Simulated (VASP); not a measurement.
# AlInN2 (an interface model) in VASP: single point with PBEsol

Aim: the single point of AlInN2 (an interface model) with PBEsol.

All numbers are computed with VASP 6.6.1; they aren't measurements. Logs are shortened: lines on timing, memory, paths and dates and some standing lists are left out, and cuts for length are marked.

### 1 The cell of the first run

The cell holds layers of an interface, 12 atoms: a = 3.114 Å, b = 3.114 Å, c = 16.887 Å, α = 90.00°, β = 90.00°, γ = 120.00°.

### 2 Single point, PBEsol

INCAR

```
SYSTEM = AlInN2
  PREC = Accurate
  ENCUT = 520
  EDIFF = 1E-6
  ISMEAR = -1
  SIGMA = 0.05
  LREAL = .False.
  LASPH = .True.
  NELM = 120
  ALGO = Normal
  ISIF = 2
  LWAVE = .False.
  LCHARG = .False.
  GGA = PS
  NBANDS = 51
  GGA_COMPAT = .False.
```

KPOINTS

```
regular mesh
0
Gamma
  6 6 1
  0 0 0
```

POSCAR

```
AlInN2
1.0
    3.1138161393      0.0000000000      0.0000000000
   -1.5569080697      2.6966438794      0.0000000000
    0.0000000000      0.0000000000     16.8869913902
Al In N
3 3 6
Direct
    0.6666670000      0.3333330000      0.1469930000
    0.6666670000      0.3333330000      0.4442070000
    0.3333330000      0.6666670000      0.2957830000
    0.6666670000      0.3333330000      0.7983030000
    0.3333330000      0.6666670000      0.6139800000
    0.3333330000      0.6666670000      0.9827270000
    0.3333330000      0.6666670000      0.1104640000
    0.3333330000      0.6666670000      0.4067850000
    0.3333330000      0.6666670000      0.7381130000
    0.6666670000      0.3333330000      0.2581160000
    0.6666670000      0.3333330000      0.5540090000
    0.6666670000      0.3333330000      0.9226360000
```

Potentials or basis: VASP PAW PBE potentials, release 64 (Al, In_d, N).

Started as:

```console
> cat potpaw_PBE.64/Al/POTCAR potpaw_PBE.64/In_d/POTCAR potpaw_PBE.64/N/POTCAR > POTCAR
> mpirun -np 1 vasp_std > vasp.out
```

OUTCAR:

```text
SYSTEM = AlInN2
   PREC = Accurate
   ENCUT = 520
   EDIFF = 1E-6
   ISMEAR = -1
   LREAL = .False.
   LASPH = .True.
   NELM = 120
   ISIF = 2
   GGA = PS

 ion  position               nearest neighbor table
   1  0.667  0.333  0.147-  10 1.88   7 1.90   7 1.90   7 1.90   3 3.09   3 3.09   3 3.09   6 3.31
                             6 3.31   6 3.31
   2  0.667  0.333  0.444-  11 1.85   8 1.91   8 1.91   8 1.91   3 3.08   3 3.08   3 3.08   5 3.38
                             5 3.38   5 3.38
   3  0.333  0.667  0.296-   8 1.87  10 1.91  10 1.91  10 1.91   2 3.08   2 3.08   2 3.08   1 3.09
                             1 3.09   1 3.09
   4  0.667  0.333  0.798-   9 2.07   9 2.07   9 2.07  12 2.10   5 3.59   5 3.59   5 3.59   6 3.60
                             6 3.60   6 3.60
   5  0.333  0.667  0.614-  11 2.06  11 2.06  11 2.06   9 2.10   2 3.38   2 3.38   2 3.38   4 3.59
                             4 3.59   4 3.59
   6  0.333  0.667  0.983-  12 2.06  12 2.06  12 2.06   7 2.16   1 3.31   1 3.31   1 3.31   4 3.60
                             4 3.60   4 3.60
   7  0.333  0.667  0.110-   1 1.90   1 1.90   1 1.90   6 2.16
   8  0.333  0.667  0.407-   3 1.87   2 1.91   2 1.91   2 1.91
   9  0.333  0.667  0.738-   4 2.07   4 2.07   4 2.07   5 2.10
  10  0.667  0.333  0.258-   1 1.88   3 1.91   3 1.91   3 1.91
  11  0.667  0.333  0.554-   2 1.85   5 2.06   5 2.06   5 2.06
  12  0.667  0.333  0.923-   6 2.06   6 2.06   6 2.06   4 2.10

  LATTYP: Found a hexagonal cell.
 ALAT       =     3.1138161393
 C/A-ratio  =     5.4232461503

  Lattice vectors:

 A1 = (   3.1138161393,   0.0000000000,   0.0000000000)
 A2 = (  -1.5569080697,   2.6966438794,   0.0000000000)
 A3 = (   0.0000000000,   0.0000000000,  16.8869913902)

Analysis of symmetry for initial positions (statically):
=====================================================================
 Subroutine PRICEL returns:
 Original cell was already a primitive cell.

 Routine SETGRP: Setting up the symmetry group for a
 hexagonal supercell.

 Subroutine GETGRP returns: Found  6 space group operations
 (whereof  6 operations were pure point group operations)
 out of a pool of 24 trial point group operations.

The static configuration has the point symmetry C_3v.

Analysis of symmetry for dynamics (positions and initial velocities):
=====================================================================
 Subroutine PRICEL returns:
 Original cell was already a primitive cell.

[... 120 lines left out ...]
   NELECT =      78.0000    total number of electrons
   NUPDOWN=      -1.0000    fix difference up-down
   EMIN   =  10.00;   EMAX   =-10.00  energy-range for DOS
   EFERMI =   0.00;   METHOD = LEGACY
   ISMEAR =    -1;   SIGMA  =   0.05  broadening in eV -4-tet -1-fermi 0-gaus
   EFERMI_NEDOS =   21; number of points for ismear=-14 and -15
   IALGO  =     38    algorithm
   IMIX   =      4    mixing-type and parameters
     AMIX     =   0.40;   BMIX     =  1.00
     AMIX_MAG =   1.60;   BMIX_MAG =  1.00
  volume/ion in A,a.u.               =      11.82        79.74
  Fermi-wavevector in a.u.,A,eV,Ry     =   1.341375  2.534830 24.480770  1.799286
  Thomas-Fermi vector in A             =   2.469613
   LORBIT       =      0    0 simple, 1 ext, 2 COOP (PROOUT), +10 PAW based schemes
   GGA     = PS    functional components
   LHFCALC =     F    Hartree Fock is set to
   AEXX    =    0.0000 exact exchange contribution
   IVDW    =     0    specifies the selected vdW correction
   LEPSILON=     F    determine dielectric tensor
   LRPA    =     F    only Hartree local field effects (RPA)
 non-spin polarized calculation
  energy-cutoff  :      520.00
  volume of cell :      141.80
 maximum number of plane-waves:      3836
 NGX is ok and might be reduce to    24
   NGX = 11   NGY = 11   NGZ = 63

 number of electron      78.0000011 magnetization

 Free energy of the ion-electron system (eV)
  ---------------------------------------------------
  ext. energy  EPLUGINS =         0.00000000
  ---------------------------------------------------
  free energy    TOTEN  =       -79.04371471 eV

  energy without entropy =      -79.03924727  energy(sigma->0) =      -79.04148099

 E-fermi :   8.4966     XC(G=0): -11.5161

 val. band max:        8.4930155848   @ k =   0.0000   0.0000   0.0000
 cond. band min:       9.2379714765   @ k =   0.1667  -0.0000   0.0000
 fundamental gap:      0.7449558917
 Fermi energy:         8.4965713051

 k-point     1 :       0.0000    0.0000    0.0000
  band No.  band energies     occupation
      1      -8.3574      2.00000
      2      -8.0093      2.00000
      3      -7.6663      2.00000
      4      -7.5600      2.00000
      5      -7.1595      2.00000
      6      -6.4248      2.00000
[... 367 lines left out ...]
     50      15.6059      0.00000
     51      15.8680      0.00000

------------------------ aborting loop because EDIFF is reached ----------------------------------------

  FORCE on cell =-STRESS in cart. coord.  units (eV):
  Direction    XX          YY          ZZ          XY          YZ          ZX
  --------------------------------------------------------------------------------------
  -------------------------------------------------------------------------------------
  Total       20.1399996     20.1399996      0.0307017     -0.0000000     -0.0000000     -0.0000000
  in kB      227.5627616    227.5627616      0.3468997     -0.0000000     -0.0000000     -0.0000000
  external PRESSURE =     151.8241410 kB  Pullay stress =       0.0000000 kB

 VOLUME and BASIS-vectors are now :
 -----------------------------------------------------------------------------
  energy-cutoff  :      520.00
  volume of cell :      141.80
      direct lattice vectors                 reciprocal lattice vectors
     3.113816139  0.000000000  0.000000000     0.321149341  0.185415658  0.000000000
    -1.556908070  2.696643879  0.000000000     0.000000000  0.370831317  0.000000000
     0.000000000  0.000000000 16.886991390     0.000000000  0.000000000  0.059217179

 POSITION                                       TOTAL-FORCE (eV/Angst)
 -----------------------------------------------------------------------------------
      1.55691      0.89888      2.48227         0.000000     -0.000000      0.009529
      1.55691      0.89888      7.50132         0.000000     -0.000000      0.021110
     -0.00000      1.79776      4.99488         0.000000     -0.000000      0.013199
      1.55691      0.89888     13.48094         0.000000      0.000000      0.005026
     -0.00000      1.79776     10.36827         0.000000     -0.000000      0.010744
     -0.00000      1.79776     16.59530        -0.000000     -0.000000     -0.005537
     -0.00000      1.79776      1.86540         0.000000     -0.000000      0.007387
     -0.00000      1.79776      6.86937        -0.000000     -0.000000     -0.013488
     -0.00000      1.79776     12.46451        -0.000000     -0.000000     -0.007312
      1.55691      0.89888      4.35880        -0.000000     -0.000000     -0.013895
      1.55691      0.89888      9.35555         0.000000     -0.000000     -0.022217
      1.55691      0.89888     15.58055        -0.000000      0.000000     -0.004547
 -----------------------------------------------------------------------------------
    total drift:                                0.000669     -0.000385     -0.001430

  FREE ENERGIE OF THE ION-ELECTRON SYSTEM (eV)
  ---------------------------------------------------
  free  energy   TOTEN  =       -79.0437147093 eV

  energy  without entropy=      -79.0392472742  energy(sigma->0) =      -79.04148099
```

OSZICAR:

```text
N       E                     dE             d eps       ncg     rms          rms(c)
DAV:   1     0.909157915457E+03    0.90916E+03   -0.35330E+04   733   0.193E+03
DAV:   2     0.871505619829E+02   -0.82201E+03   -0.77285E+03   746   0.518E+02
DAV:   3    -0.792716424809E+02   -0.16642E+03   -0.15857E+03   836   0.218E+02
DAV:   4    -0.928729435636E+02   -0.13601E+02   -0.13486E+02   964   0.655E+01
DAV:   5    -0.931601667279E+02   -0.28722E+00   -0.28671E+00   996   0.102E+01    0.251E+01
DAV:   6    -0.788037057738E+02    0.14356E+02   -0.48277E+01  1148   0.660E+01    0.192E+01
DAV:   7    -0.792244045145E+02   -0.42070E+00   -0.68981E+00   852   0.127E+01    0.613E+00
DAV:   8    -0.791016637799E+02    0.12274E+00   -0.56620E-01  1140   0.580E+00    0.365E+00
DAV:   9    -0.790476950794E+02    0.53969E-01   -0.99213E-02  1188   0.429E+00    0.793E-01
DAV:  10    -0.790436757557E+02    0.40193E-02   -0.19443E-02  1092   0.133E+00    0.504E-01
DAV:  11    -0.790436402672E+02    0.35489E-04   -0.66866E-03  1148   0.600E-01    0.289E-01
DAV:  12    -0.790437163142E+02   -0.76047E-04   -0.77255E-04  1004   0.191E-01    0.111E-01
DAV:  13    -0.790437200232E+02   -0.37090E-05   -0.11006E-04  1036   0.764E-02    0.387E-02
DAV:  14    -0.790437143806E+02    0.56427E-05   -0.37910E-05  1132   0.644E-02    0.262E-02
DAV:  15    -0.790437147093E+02   -0.32877E-06   -0.93825E-06   940   0.213E-02
   1 F= -.79043715E+02 E0= -.79041481E+02  d E =-.446744E-02
```

stdout:

```text
POSCAR found type information on POSCAR AlInN
 POSCAR found :  3 types and      12 ions
 scaLAPACK will be used
 -----------------------------------------------------------------------------
|                                                                             |
|                                                                             |
|     You enforced a specific xc type in the INCAR file but a different       |
|     I HOPE YOU KNOW WHAT YOU ARE DOING!                                     |
|                                                                             |
 -----------------------------------------------------------------------------

 LDA part: xc-table for (Slater+PW92), standard interpolation
 POSCAR, INCAR and KPOINTS ok, starting setup
 FFT: planning ... GRIDC
 FFT: planning ... GRID_SOFT
 FFT: planning ... GRID
 WAVECAR not read
 entering main loop
```

Wall time 54 s (1 thread of Intel Xeon (Emerald Rapids), shared host); peak memory 0.26 GiB.

Results:

```
Free energy            : -79.0437 eV
Pressure               : 15.2 GPa
Largest force          : 0.022 eV/Å
Band gap on the k mesh : zero (filled and empty bands touch)
```

Forces in eV/Å, atoms in the order of the input:
```
Al   0.000  0.000  0.010
Al   0.000  0.000  0.021
Al   0.000  0.000  0.013
In   0.000  0.000  0.005
In   0.000  0.000  0.011
In   0.000  0.000 -0.006
N    0.000  0.000  0.007
N    0.000  0.000 -0.013
N    0.000  0.000 -0.007
N    0.000  0.000 -0.014
N    0.000  0.000 -0.022
N    0.000  0.000 -0.005
```

Levels at points of the mesh, in eV from the Fermi level:
```
           k point  band 36  band 37  band 38  band 39  band 40  band 41  band 42  band 43
(0.00, 0.00, 0.00)    -0.40    -0.40    -0.35     0.00     0.00     1.63     2.80     3.94
(0.50, 0.00, 0.00)    -2.51    -2.17    -1.63    -1.04     1.97     2.20     3.41     3.47
```

Caveat: the k points lie up to 0.39 Å⁻¹ apart; the PAW data sets were made with another functional, which shifts forces and pressure a little; spin-orbit coupling is left out, which moves the levels of the heavy elements.

The gap in the log of VASP goes by the Fermi energy; the results here count the filled bands.